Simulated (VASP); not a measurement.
# Si (a cell with a defect) in VASP: notebook

Si (a cell with a defect) is run at these levels: PBE+D3(BJ); tasks: single point.

Everything below comes from runs of VASP 6.6.1. Logs are shortened: lines on timing, memory, paths and dates and some standing lists are left out, and cuts for length are marked.

### Step 1. The cell of the first run

The cell holds a defect, 17 atoms: a = 7.679 Å, b = 7.679 Å, c = 7.679 Å, α = 60.00°, β = 60.00°, γ = 60.00°.

### Step 2. Single point, PBE+D3(BJ)

INCAR

```
SYSTEM = Si
  PREC = Accurate
  ENCUT = 400
  EDIFF = 1E-6
  ISMEAR = 0
  SIGMA = 0.02
  LREAL = .FALSE.
  LASPH = .TRUE.
  NELM = 120
  ALGO = Normal
  ISIF = 2
  LWAVE = .FALSE.
  LCHARG = .TRUE.
  GGA = PE
  IVDW = 12
  LELF = .TRUE.
  LVHAR = .TRUE.
  NBANDS = 48
  GGA_COMPAT = .FALSE.
```

KPOINTS

```
regular mesh
0
G
  1 1 1
  0 0 0
```

POSCAR

```
Si
1.0
    0.0000000000      5.4300000000      5.4300000000
    5.4300000000      0.0000000000      5.4300000000
    5.4300000000      5.4300000000      0.0000000000
Si
17
Direct
    0.0007188766      0.0002783610      0.0003667587
    0.1247989871      0.1251529466      0.1251785451
    0.0005348987     -0.0000133517      0.4989726519
    0.1226965930      0.1211190608      0.6280485267
    0.0005179558      0.4989468692      0.0000500000
    0.1226841621      0.6279626151      0.1212383057
   -0.0050093923      0.5013613260      0.5014716390
    0.1223767956      0.6276874770      0.6277482505
    0.4985573665      0.0003135359      0.0003999079
    0.6283084715      0.1216149171      0.1217491713
    0.5027578269     -0.0075677716      0.5021182320
    0.6281485267      0.1211929098      0.6280739411
    0.5027683241      0.5020228361     -0.0074895028
    0.6281316759      0.6279904236      0.1213092081
    0.5023676796      0.5014906998      0.5015960405
    0.6264050645      0.6237746777      0.6238634438
    0.3763775322      0.3738130755      0.3738832413
```

Potentials or basis: VASP PAW PBE potentials, release 64 (Si).

Command:

```console
> cat potpaw_PBE.64/Si/POTCAR > POTCAR
> mpirun -np 1 vasp_gam > vasp.out
```

OUTCAR:

```text
SYSTEM = Si
   PREC = Accurate
   ENCUT = 400
   EDIFF = 1E-6
   ISMEAR = 0
   LREAL = .FALSE.
   LASPH = .TRUE.
   NELM = 120
   ISIF = 2
   GGA = PE
   IVDW = 12
 IVDW          = 12

 ion  position               nearest neighbor table
   1  0.001  0.000  0.000-   6 2.33   4 2.33  10 2.34   2 2.34
   2  0.125  0.125  0.125-   9 2.34   1 2.34   5 2.34   3 2.34
   3  0.001  1.000  0.499-   8 2.33   4 2.34  12 2.34   2 2.34
   4  0.123  0.121  0.628-   1 2.33   3 2.34  11 2.38   7 2.38  17 2.75
   5  0.001  0.499  0.000-   8 2.33   6 2.34  14 2.34   2 2.34
   6  0.123  0.628  0.121-   1 2.33   5 2.34  13 2.38   7 2.38  17 2.75
   7  0.995  0.501  0.501-  16 2.31   8 2.38   6 2.38   4 2.38  17 2.39
   8  0.122  0.628  0.628-   3 2.33   5 2.33   7 2.38  15 2.38  17 2.76
   9  0.499  0.000  0.000-  14 2.33  12 2.33  10 2.34   2 2.34
  10  0.628  0.122  0.122-   9 2.34   1 2.34  11 2.38  13 2.39  17 2.74
  11  0.503  0.992  0.502-  16 2.31   4 2.38  12 2.38  10 2.38  17 2.39
  12  0.628  0.121  0.628-   9 2.33   3 2.34  11 2.38  15 2.38  17 2.75
  13  0.503  0.502  0.993-  16 2.31   6 2.38  14 2.38  10 2.39  17 2.39
  14  0.628  0.628  0.121-   9 2.33   5 2.34  13 2.38  15 2.38  17 2.75
  15  0.502  0.501  0.502-  16 2.31   8 2.38  14 2.38  12 2.38  17 2.39
  16  0.626  0.624  0.624-   7 2.31  15 2.31  13 2.31  11 2.31
  17  0.376  0.374  0.374-  13 2.39  15 2.39  11 2.39   7 2.39  10 2.74  14 2.75  12 2.75   6 2.75
                             4 2.75   8 2.76

  LATTYP: Found a face centered cubic cell.
 ALAT       =    10.8600000000

  Lattice vectors:

 A1 = (   0.0000000000,   5.4300000000,   5.4300000000)
 A2 = (   5.4300000000,   0.0000000000,   5.4300000000)
 A3 = (   5.4300000000,   5.4300000000,   0.0000000000)

Analysis of symmetry for initial positions (statically):
=====================================================================
 Subroutine PRICEL returns:
 Original cell was already a primitive cell.

 Routine SETGRP: Setting up the symmetry group for a
 face centered cubic supercell.

 Subroutine GETGRP returns: Found  1 space group operations
 (whereof  1 operations were pure point group operations)
 out of a pool of 48 trial point group operations.

The static configuration has the point symmetry C_1 .

Analysis of symmetry for dynamics (positions and initial velocities):
=====================================================================
 Subroutine PRICEL returns:
 Original cell was already a primitive cell.

 Routine SETGRP: Setting up the symmetry group for a
 face centered cubic supercell.

 Subroutine GETGRP returns: Found  1 space group operations
 (whereof  1 operations were pure point group operations)
 out of a pool of 48 trial point group operations.

The dynamic configuration has the point symmetry C_1 .

 Subroutine INISYM returns: Found  1 space group operations
 (whereof  1 operations are pure point group operations),
 and found     1 'primitive' translations

----------------------------------------------------------------------------------------

                                     Primitive cell

  volume of cell :     320.2060

  direct lattice vectors                    reciprocal lattice vectors
     0.000000000  5.430000000  5.430000000    -0.092081031  0.092081031  0.092081031
     5.430000000  0.000000000  5.430000000     0.092081031 -0.092081031  0.092081031
     5.430000000  5.430000000  0.000000000     0.092081031  0.092081031 -0.092081031

  length of vectors
     7.679179644  7.679179644  7.679179644     0.159489025  0.159489025  0.159489025

  position of ions in fractional coordinates (direct lattice)
     0.000718877  0.000278361  0.000366759
     0.124798987  0.125152947  0.125178545
     0.000534899  0.999986648  0.498972652
     0.122696593  0.121119061  0.628048527
     0.000517956  0.498946869  0.000050000
     0.122684162  0.627962615  0.121238306
     0.994990608  0.501361326  0.501471639
     0.122376796  0.627687477  0.627748250
     0.498557367  0.000313536  0.000399908
     0.628308471  0.121614917  0.121749171
     0.502757827  0.992432228  0.502118232
     0.628148527  0.121192910  0.628073941
     0.502768324  0.502022836  0.992510497
     0.628131676  0.627990424  0.121309208
     0.502367680  0.501490700  0.501596040
     0.626405064  0.623774678  0.623863444
     0.376377532  0.373813076  0.373883241

  ion indices of the primitive-cell ions
   primitive index   ion index
                 1           1
                 2           2
                 3           3
                 4           4
                 5           5
                 6           6
                 7           7
                 8           8
                 9           9
                10          10
                11          11
                12          12
                13          13
                14          14
                15          15
                16          16
                17          17

----------------------------------------------------------------------------------------

 KPOINTS: regular mesh

Automatic generation of k-mesh.
 Grid dimensions read from file:
 generate k-points for:    1    1    1

 Generating k-lattice:

  Cartesian coordinates                     Fractional coordinates (reciprocal lattice)
    -0.092081031  0.092081031  0.092081031     1.000000000  0.000000000  0.000000000
     0.092081031 -0.092081031  0.092081031     0.000000000  1.000000000  0.000000000
     0.092081031  0.092081031 -0.092081031     0.000000000  0.000000000  1.000000000

  Length of vectors
     0.159489025  0.159489025  0.159489025

  Shift w.r.t. Gamma in fractional coordinates (k-lattice)
     0.000000000  0.000000000  0.000000000

 Subroutine IBZKPT returns following result:
 ===========================================

 Found      1 irreducible k-points:

 Following reciprocal coordinates:
            Coordinates               Weight
  0.000000  0.000000  0.000000      1.000000
   k-points           NKPTS =      1   k-points in BZ     NKDIM =      1   number of bands    NBANDS=     48
   number of dos      NEDOS =    301   number of ions     NIONS =     17
   total plane-waves  NPLWV = 125000
   dimension x,y,z NGX =    50 NGY =   50 NGZ =   50
   dimension x,y,z NGXF=   100 NGYF=  100 NGZF=  100
   ions per type =              17
   NGX,Y,Z   is equivalent  to a cutoff of  10.82, 10.82, 10.82 a.u.
   NGXF,Y,Z  is equivalent  to a cutoff of  21.65, 21.65, 21.65 a.u.
 SYSTEM =  Si
   PREC   = accura    normal or accurate (medium, high low for compatibility)
   ISTART =      0    job   : 0-new  1-cont  2-samecut
   ICHARG =      2    charge: 1-file 2-atom 10-const
   ISPIN  =      1    spin polarized calculation?
   LNONCOLLINEAR =      F non collinear calculations
   LSORBIT =      F    spin-orbit coupling
   LASPH  =      T    aspherical Exc in radial PAW
   ENCUT  =  400.0 eV  29.40 Ry    5.42 a.u.  12.52 12.52 12.52*2*pi/ulx,y,z
   NELM   =    120;   NELMIN=  2; NELMDL= -5     # of ELM steps
   EDIFF  = 0.1E-05   stopping-criterion for ELM
   LREAL  =      F    real-space projection
   EDIFFG = 0.1E-04   stopping-criterion for IOM
   NSW    =      0    number of steps for IOM
   IBRION =     -1    ionic relax: 0-MD 1-quasi-New 2-CG
   NFREE  =      0    steps in history (QN), initial steepest desc. (CG)
   ISIF   =      2    stress and relaxation
   ISYM   =      2    0-nonsym 1-usesym 2-fastsym
   POTIM  = 0.5000    time-step for ionic-motion
   TEBEG  =    0.0;   TEEND  =   0.0 temperature during run
   PSTRESS=    0.0 pullay stress
   NELECT =      68.0000    total number of electrons
   NUPDOWN=      -1.0000    fix difference up-down
   EMIN   =  10.00;   EMAX   =-10.00  energy-range for DOS
   EFERMI =   0.00;   METHOD = LEGACY
   ISMEAR =     0;   SIGMA  =   0.02  broadening in eV -4-tet -1-fermi 0-gaus
   EFERMI_NEDOS =   21; number of points for ismear=-14 and -15
   IALGO  =     38    algorithm
   IMIX   =      4    mixing-type and parameters
     AMIX     =   0.40;   BMIX     =  1.00
     AMIX_MAG =   1.60;   BMIX_MAG =  1.00
  volume/ion in A,a.u.               =      18.84       127.11
  Fermi-wavevector in a.u.,A,eV,Ry     =   0.976715  1.845724 12.979587  0.953973
  Thomas-Fermi vector in A             =   2.107356
   LORBIT       =      0    0 simple, 1 ext, 2 COOP (PROOUT), +10 PAW based schemes
   GGA     = PE    functional components
   LHFCALC =     F    Hartree Fock is set to
   AEXX    =    0.0000 exact exchange contribution
   IVDW    =    12    specifies the selected vdW correction
   LEPSILON=     F    determine dielectric tensor
   LRPA    =     F    only Hartree local field effects (RPA)
 non-spin polarized calculation
 Gauss-broadening in eV      SIGMA  =   0.02
  energy-cutoff  :      400.00
  volume of cell :      320.21
 maximum number of plane-waves:      2909
 NGX is ok and might be reduce to    50

 number of electron      68.0000001 magnetization

 Free energy of the ion-electron system (eV)
  ---------------------------------------------------
  ext. energy  EPLUGINS =         0.00000000
  ---------------------------------------------------
  free energy    TOTEN  =       -71.10599163 eV

  energy without entropy =      -71.07520904  energy(sigma->0) =      -71.09060033

 E-fermi :   6.7500     XC(G=0):  -9.5790

 val. band max:        6.2939165979   @ k =   0.0000   0.0000   0.0000
 cond. band min:       6.7549093106   @ k =   0.0000   0.0000   0.0000
 fundamental gap:      0.4609927127
 Fermi energy:         6.7500008381

 k-point     1 :       0.0000    0.0000    0.0000
  band No.  band energies     occupation
      1      -6.0805      2.00000
      2      -3.5892      2.00000
      3      -3.4144      2.00000
      4      -3.4138      2.00000
      5      -3.4125      2.00000
      6      -2.6614      2.00000
      7      -1.5896      2.00000
      8      -1.5887      2.00000
      9      -1.5879      2.00000
     10      -1.3959      2.00000
     11      -1.3956      2.00000
     12      -1.0751      2.00000
     13      -0.6112      2.00000
     14      -0.6094      2.00000
     15      -0.6074      2.00000
     16       2.7867      2.00000
     17       2.7868      2.00000
     18       2.7877      2.00000
     19       3.6124      2.00000
     20       3.6136      2.00000
     21       3.6142      2.00000
     22       3.8467      2.00000
     23       5.0203      2.00000
     24       5.0209      2.00000
     25       5.0227      2.00000
     26       5.0249      2.00000
     27       5.0255      2.00000
     28       5.2961      2.00000
     29       5.2973      2.00000
     30       5.2981      2.00000
     31       6.2911      2.00000
     32       6.2919      2.00000
     33       6.2939      2.00000
     34       6.7549      0.72853
     35       6.7562      0.66264
     36       6.7572      0.60883
     37       7.0633      0.00000
     38       7.0636      0.00000
     39       7.4763      0.00000
     40       7.4782      0.00000
     41       7.4791      0.00000
     42       7.8261      0.00000
     43       8.2435      0.00000
     44       8.2469      0.00000
     45       8.2515      0.00000
     46       9.1538      0.00000
 [bands above 46 left out]

------------------------ aborting loop because EDIFF is reached ----------------------------------------

 Edisp (eV)   -5.64336

 E8    (eV) :    -2.3346

  FORCE on cell =-STRESS in cart. coord.  units (eV):
  Direction    XX          YY          ZZ          XY          YZ          ZX
  --------------------------------------------------------------------------------------
  -------------------------------------------------------------------------------------
  Total      14.21778    14.20230    14.19865     0.00189     0.02599    -0.00364
  in kB      71.13986    71.06240    71.04412     0.00945     0.13006    -0.01819
  external pressure =       71.08 kB  Pullay stress =        0.00 kB

 VOLUME and BASIS-vectors are now :
 -----------------------------------------------------------------------------
  energy-cutoff  :      400.00
  volume of cell :      320.21
      direct lattice vectors                 reciprocal lattice vectors
     0.000000000  5.430000000  5.430000000    -0.092081031  0.092081031  0.092081031
     5.430000000  0.000000000  5.430000000     0.092081031 -0.092081031  0.092081031
     5.430000000  5.430000000  0.000000000     0.092081031  0.092081031 -0.092081031

 POSITION                                       TOTAL-FORCE (eV/Angst)
 -----------------------------------------------------------------------------------
      0.00350      0.00589      0.00542        -0.039271     -0.080204     -0.081217
      1.35930      1.35738      1.35724         0.008861     -0.000864     -0.000970
      8.13935      2.71233      5.43283         0.085512      0.043922     -0.052706
      4.06798      4.07655      1.32392        -0.046253     -0.001223      1.146936
      2.70955      0.00308      2.71209         0.086345     -0.052527      0.043363
      4.06816      1.32450      4.07601        -0.047096      1.148822      0.001148
      5.44538      8.12579      8.12519        -0.670708      0.687999      0.686558
      6.81702      4.07318      4.07285        -1.107673      0.004988      0.006491
      0.00387      2.70934      2.70887        -0.046779      0.079906      0.078514
      1.32147      4.07281      4.07208         1.198655      0.004259      0.007673
      8.11541      5.45648      8.11888         0.688631     -0.669058      0.663340
      4.06852      6.82129      4.06892        -0.046345     -1.157756      0.012996
      8.11532      8.11936      5.45602         0.688508      0.664858     -0.669766
      4.06870      4.06946      6.82074        -0.047209      0.010618     -1.159483
      5.44676      5.45152      5.45095        -0.666920     -0.688263     -0.688960
      6.77467      6.78896      6.78848         0.041956     -0.003940     -0.005565
      4.05999      4.07392      4.07353        -0.080212      0.008464      0.011648
 -----------------------------------------------------------------------------------
    total drift:                               -0.000498     -0.000028      0.000176

  FREE ENERGIE OF THE ION-ELECTRON SYSTEM (eV)
  ---------------------------------------------------
  free  energy   TOTEN  =       -76.7493510188 eV

  energy  without entropy=      -76.7185684285  energy(sigma->0) =      -76.73395972
```

It took 26 s on 1 thread of Intel Xeon 8481C, shared host; peak memory 0.31 GiB.

Results:

```yaml
Free_energy: -76.7494 eV
Pressure: 7.1 GPa
Largest_force: 1.199 eV/Å
Band_gap_on_the_k_mesh: zero (filled and empty bands touch)
Dispersion_energy_per_atom: -0.332 eV
```

Forces on the atoms (eV/Å):
```
Si  -0.039 -0.080 -0.081
Si   0.009 -0.001 -0.001
Si   0.086  0.044 -0.053
Si  -0.046 -0.001  1.147
Si   0.086 -0.053  0.043
Si  -0.047  1.149  0.001
Si  -0.671  0.688  0.687
Si  -1.108  0.005  0.006
Si  -0.047  0.080  0.079
Si   1.199  0.004  0.008
Si   0.689 -0.669  0.663
Si  -0.046 -1.158  0.013
Si   0.689  0.665 -0.670
Si  -0.047  0.011 -1.159
Si  -0.667 -0.688 -0.689
Si   0.042 -0.004 -0.006
Si  -0.080  0.008  0.012
```

Levels at points of the mesh, in eV from the Fermi level:
```
           k point  band 29  band 30  band 31  band 32  band 33  band 34  band 35  band 36  band 37  band 38
(0.00, 0.00, 0.00)    -1.45    -1.45    -0.46    -0.46    -0.46     0.00     0.01     0.01     0.31     0.31
```

Caveat: the k points lie up to 1.00 Å⁻¹ apart, too coarse for converged energies, forces and pressures.

### Step 3. Single point, PBE+D3(BJ)

INCAR

```
  PREC = Accurate
  ENCUT = 400
  EDIFF = 1E-6
  ISMEAR = 0
  SIGMA = 0.02
  LREAL = F
  LASPH = T
  NELM = 120
  ALGO = Normal
  ISIF = 2
  LWAVE = F
  LCHARG = F
  GGA = PE
  IVDW = 12
  NELECT = 56.0
  NBANDS = 48
  GGA_COMPAT = F
```

KPOINTS

```
Automatic mesh
0
Gamma
  2 2 2
```

POSCAR is that of step 2.

Potentials or basis: VASP PAW PBE potentials, release 64 (Si).

Command:

```console
> cat potpaw_PBE.64/Si/POTCAR > POTCAR
> mpirun -np 1 vasp_std > vasp.out
```

It took 2 min on 1 thread of Intel Xeon 8481C, shared host; peak memory 0.34 GiB.

Results (log left out):

| Property | Result |
| --- | --- |
| Free energy | -160.9052 eV |
| Largest force | 0.425 eV/Å |
| Dispersion energy per atom | -0.332 eV |

Forces on the atoms (eV/Å):
```
Si   0.037  0.032  0.032
Si   0.014 -0.002 -0.003
Si  -0.029 -0.032  0.031
Si  -0.002 -0.003  0.324
Si  -0.029  0.031 -0.031
Si  -0.003  0.324 -0.003
Si   0.240 -0.240 -0.240
Si  -0.319  0.001  0.000
Si   0.037 -0.032 -0.032
Si   0.328  0.000  0.001
Si  -0.247  0.245 -0.245
Si  -0.002 -0.325  0.004
Si  -0.246 -0.245  0.244
Si  -0.003  0.004 -0.325
Si   0.241  0.241  0.240
Si  -0.008  0.001  0.001
Si  -0.008  0.001  0.001
```

Levels at points of the mesh, in eV from the Fermi level:
| k point | band 24 | band 25 | band 26 | band 27 | band 28 | band 29 | band 30 | band 31 | band 32 | band 33 |
| --- | --- | --- | --- | --- | --- | --- | --- | --- | --- | --- |
| (0.00, 0.00, 0.00) | -0.05 | 0.01 | 0.01 | 0.01 | 0.41 | 0.41 | 0.41 | 1.23 | 1.23 | 1.23 |
| (0.50, 0.00, 0.00) | -1.15 | -0.71 | -0.71 | -0.52 | -0.49 | 0.52 | 0.52 | 0.61 | 0.65 | 0.65 |
| (0.00, 0.50, 0.00) | -1.15 | -0.71 | -0.71 | -0.53 | -0.48 | 0.52 | 0.52 | 0.61 | 0.65 | 0.65 |
| (0.00, 0.00, 0.50) | -1.15 | -0.71 | -0.71 | -0.53 | -0.48 | 0.52 | 0.52 | 0.61 | 0.65 | 0.65 |
| (0.50, 0.50, 0.50) | -1.15 | -0.71 | -0.71 | -0.52 | -0.48 | 0.52 | 0.52 | 0.61 | 0.65 | 0.65 |
| (0.50, 0.50, 0.00) | -1.93 | -0.79 | -0.79 | -0.38 | -0.38 | -0.14 | 0.09 | 0.09 | 0.30 | 1.21 |
| (0.00, 0.50, 0.50) | -1.93 | -0.79 | -0.79 | -0.38 | -0.38 | -0.14 | 0.09 | 0.09 | 0.30 | 1.21 |
| (0.50, 0.00, 0.50) | -1.93 | -0.79 | -0.79 | -0.38 | -0.38 | -0.14 | 0.09 | 0.09 | 0.30 | 1.21 |

Caveat: the k points lie up to 0.50 Å⁻¹ apart, too coarse for converged energies and pressures of a metal; the cell carries a net charge on a neutralising background, which shifts energy and pressure; the cell is charged against a uniform background, so pressure and absolute levels hang on convention.

The gap in the log of VASP goes by the Fermi energy; the results here count the filled bands.